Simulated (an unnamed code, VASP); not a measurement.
**One calculation of PF2, two programs**

```
CELL_PARAMETERS angstrom
0.00000 3.53931 3.53931
3.53931 0.00000 3.53931
3.53931 3.53931 0.00000
ATOMIC_POSITIONS crystal
P 0.00000 0.00000 0.00000
P 0.25000 0.25000 0.25000
F 0.62500 0.62500 0.62500
F 0.12500 0.62500 0.62500
F 0.62500 0.62500 0.12500
F 0.62500 0.12500 0.62500
```

Change from the starting cell: species swapped into the YbNi2 type (Fd-3m, No. 227).

Alike in both runs: task single point; functional PBE; dispersion D3(BJ); k mesh 4 × 4 × 4; occupations gaussian, width 0.1 eV; no spin polarisation.

|  | VASP | unnamed code |
| --- | --- | --- |
| version | VASP 6.6.1 | unnamed code |
| potentials or method | VASP PAW PBE potentials, release 64 (P, F) | scalar-relativistic, plane waves, PAW |
| plane-wave cutoff (eV) | 520 | 420 |
| valence electrons in the cell | 38 | 38 |

|  | VASP | unnamed code | unnamed code less VASP |
| --- | --- | --- | --- |
| gap on the k mesh at the Fermi level (eV) | none | none | - |
| pressure (GPa) | -15.7 | -15.5 | +0.24 |

A gap of «none» marks a metal or a gap that the smearing closes.

The k mesh is coarse, so the values compare programs but aren't converged.

Cost of the runs:

|  | VASP | unnamed code |
| --- | --- | --- |
| wall time | not given | 2.3 s |
| run on | 1 core | 1 thread |
| processor | Intel Xeon 6975P-C (Granite Rapids) | Intel Xeon at 2.7 GHz |
| launch command | `mpirun -np 1 vasp_std > vasp.out` | `dft run input.yaml --threads 1 --pin off --max-ram 2560MiB --backend cpu --events-out ev --progress --plain --runs-dir out` |

Each run was timed once on a host shared with other jobs, which can slow it. A time includes anything else that the run computed. The unnamed code was a development build.
